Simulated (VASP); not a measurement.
GaSiCN (an interface model): relaxation of the atoms with PBE

System: GaSiCN (an interface model).

```
Ga N Si C
1.0
     3.15425    0.00000    0.00000
    -1.57713    2.73166    0.00000
     0.00000    0.00000   18.60000
Ga N Si C
1 1 1 1
Direct
  0.33333 0.66667 0.40323
  0.66667 0.33333 0.40323
  0.00000 0.00000 0.59677
  0.66667 0.33333 0.59677
```

```
Program                             : VASP 6.6.1
Task                                : relaxation of the atoms
Functional                          : PBE
Potentials or basis                 : VASP PAW PBE potentials, release 64 (Ga_d, N, Si, C)
Cutoff                              : 520 eV
k mesh                              : 12 × 12 × 1
Occupations                         : gaussian, width 0.04 eV
Spin                                : no spin polarisation
Dipole correction                   : yes
Further INCAR settings              : ALGO = Normal; EDIFF = 1e-07; NELMDL = -8; IBRION = 2; EDIFFG = -0.006; NSW = 90
Atoms held along some axes (from 0) : atom 0 along a and b; atom 2 along a and b
```

The energy gained by relaxing is 17.5 meV/atom, the ionic steps are 63 and the band gap on the k mesh is 2.15 eV (least direct gap 2.36 eV).

The path:
| step | energy change (eV) | largest force on free atoms (eV/Å) | pressure (GPa) |
| --- | --- | --- | --- |
| 1 | 0.0000 | 0.1377 | 0.15 |
| 3 | -0.0090 | 0.1053 | 0.12 |
| 5 | -0.0329 | 0.2139 | 0.02 |
| 7 | -0.0367 | 0.3031 | -0.05 |
| 9 | -0.0496 | 0.2059 | -0.04 |
| 11 | -0.0590 | 0.1814 | -0.04 |
| 13 | -0.0626 | 0.0784 | -0.05 |
| 15 | -0.0638 | 0.0725 | -0.05 |
| 17 | -0.0644 | 0.0498 | -0.05 |
| 19 | -0.0651 | 0.0577 | -0.05 |
| 21 | -0.0656 | 0.0493 | -0.06 |
| 23 | -0.0666 | 0.0475 | -0.06 |
| 25 | -0.0667 | 0.0535 | -0.06 |
| 27 | -0.0672 | 0.0464 | -0.06 |
| 29 | -0.0680 | 0.0360 | -0.06 |
| 31 | -0.0683 | 0.0307 | -0.07 |
| 33 | -0.0686 | 0.0259 | -0.07 |
| 35 | -0.0688 | 0.0213 | -0.07 |
| 37 | -0.0689 | 0.0159 | -0.07 |
| 39 | -0.0690 | 0.0175 | -0.07 |
| 41 | -0.0691 | 0.0168 | -0.07 |
| 43 | -0.0691 | 0.0183 | -0.07 |
| 45 | -0.0692 | 0.0239 | -0.07 |
| 47 | -0.0694 | 0.0131 | -0.07 |
| 49 | -0.0694 | 0.0177 | -0.07 |
| 51 | -0.0695 | 0.0504 | -0.07 |
| 53 | -0.0696 | 0.0345 | -0.07 |
| 55 | -0.0698 | 0.0122 | -0.07 |
| 57 | -0.0698 | 0.0206 | -0.07 |
| 59 | -0.0699 | 0.0111 | -0.08 |
| 61 | -0.0700 | 0.0092 | -0.08 |
| 63 | -0.0700 | 0.0057 | -0.08 |

Final structure:
```yaml
crystal:
  lattice:
    - [3.15425, 0.00000, 0.00000]
    - [-1.57713, 2.73166, 0.00000]
    - [0.00000, 0.00000, 18.60000]
  atoms:
    - { symbol: Ga, position: [0.33333, 0.66667, 0.36801] }
    - { symbol: N, position: [0.66667, 0.33333, 0.36803] }
    - { symbol: Si, position: [0.00000, 0.00000, 0.63196] }
    - { symbol: C, position: [0.66667, 0.33333, 0.63200] }
```

Levels at points of the mesh, in eV from the valence-band top:
| k point | band 11 | band 12 | band 13 | band 14 | band 15 | band 16 |
| --- | --- | --- | --- | --- | --- | --- |
| (0.00, 0.00, 0.00) | -1.42 | -0.40 | -0.40 | 2.15 | 3.17 | 4.64 |
| (0.50, 0.00, 0.00) | -2.33 | -0.71 | -0.57 | 2.40 | 3.51 | 4.65 |

It took 61 min on 1 thread of Oxide Virtual Turin-like Processor, on a shared host, peak memory 0.3 GiB.
